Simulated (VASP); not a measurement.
BAs:

```xyz
2
Lattice="-0.0359 2.3919 2.3919 2.3919 -0.0359 2.3919 2.3560 2.3560 0.0000" Properties=species:S:1:pos:R:3 pbc="T T T"
B     0.0000    0.0000   -0.0058
As    1.1780    1.1780    1.2017
```

This cell differs from its parent crystal: shear xy strain -3.0%.

Base run:

```yaml
Program: VASP 6.6.1
Functional: PBE
Potentials_or_basis: VASP PAW PBE potentials, release 64 (B, As)
Cutoff: 520 eV
k_mesh: 10 × 10 × 10
Occupations: fermi-dirac, width 0.02 eV
Spin: no spin polarisation
```

Its results: band gap on the k mesh 0.99 eV (least direct gap 2.93 eV); pressure 2.9 GPa; largest force 0.031 eV/Å.

Task: The run is repeated on the same cell with these changes: functional from PBE to r2SCAN; occupations from fermi-dirac, width 0.02 eV to gaussian, width 0.01 eV. What comes out?

Result: Band gap on the k mesh 1.18 eV (least direct gap 3.08 eV); pressure 0.4 GPa; largest force 0.005 eV/Å.

Caveats: the PAW data sets were made with another functional, which shifts forces and pressure a little (at least some runs).

A k mesh can miss the band edges.

Wall times with 2 atoms in the input: PBE single point, 35 s; r2SCAN single point, 2.4 min. They ran on one MPI rank of Intel Xeon Platinum 8488C (Sapphire Rapids). Launch command: `mpirun -np 1 vasp_std > vasp.out`. The times give a sense of scale, and aren't a controlled comparison. The hosts were shared, so the times are rough.
